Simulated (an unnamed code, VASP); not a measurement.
# Sc2GaN3: VASP beside the unnamed code

```
CELL_PARAMETERS angstrom
2.83465 1.63659 2.82127
-2.83465 1.63659 2.82127
0.00000 -3.27317 2.82127
ATOMIC_POSITIONS crystal
Sc 0.19068 0.19068 0.19068
Sc 0.80932 0.80932 0.80932
Ga 0.50000 0.50000 0.50000
N 0.00000 0.50000 0.50000
N 0.50000 0.50000 0.00000
N 0.50000 0.00000 0.50000
```

Change from the starting cell: species swapped into the Eu2Al3Ag type (R-3m, No. 166).

Alike in both runs: functional PBE; k mesh 12 × 12 × 12; occupations gaussian, width 0.1 eV; no spin polarisation.

The unnamed code relaxed the structure, and its values are those at the end. VASP's run is a single point on that final structure, the one shown.

|  | VASP | unnamed code |
| --- | --- | --- |
| version | VASP 6.6.1 | unnamed code |
| potentials or method | VASP PAW PBE potentials, release 64 (Sc_sv, Ga_d, N) | scalar-relativistic, plane waves, PAW |
| plane-wave cutoff (eV) | 520 | 420 |
| valence electrons in the cell | 50 | 50 |

The unnamed code gave:

| Property | Result |
| --- | --- |
| gap on the k mesh at the Fermi level (eV) | none |
| pressure (GPa) | 0.0 |
| rms of the force components (eV/Å) | 0.002 |

Q: What did VASP give for the same quantities?

A: gap on the k mesh at the Fermi level (eV): none; pressure (GPa): 0.7; rms of the force components (eV/Å): 0.045.

A gap of «none» marks a metal or a gap that the smearing closes. The functional is the same, so the differences come from potentials, cutoffs and numerics.

Cost of the runs:

|  | VASP | unnamed code |
| --- | --- | --- |
| wall time | not given | 110 s |
| run on | 1 core | 1 thread |
| processor | Intel Xeon 6975P-C (Granite Rapids) | Arm Neoverse V2 |
| launch command | `mpirun -np 1 vasp_std > vasp.out` | `dft run input.yaml --threads 1 --pin off --max-ram 2560MiB --backend cpu --events-out ev --progress --plain --runs-dir out` |

Each run was timed once on a shared host, so it is rough. The unnamed code's time covers its whole relaxation, of 4 steps. The unnamed code was a development build.
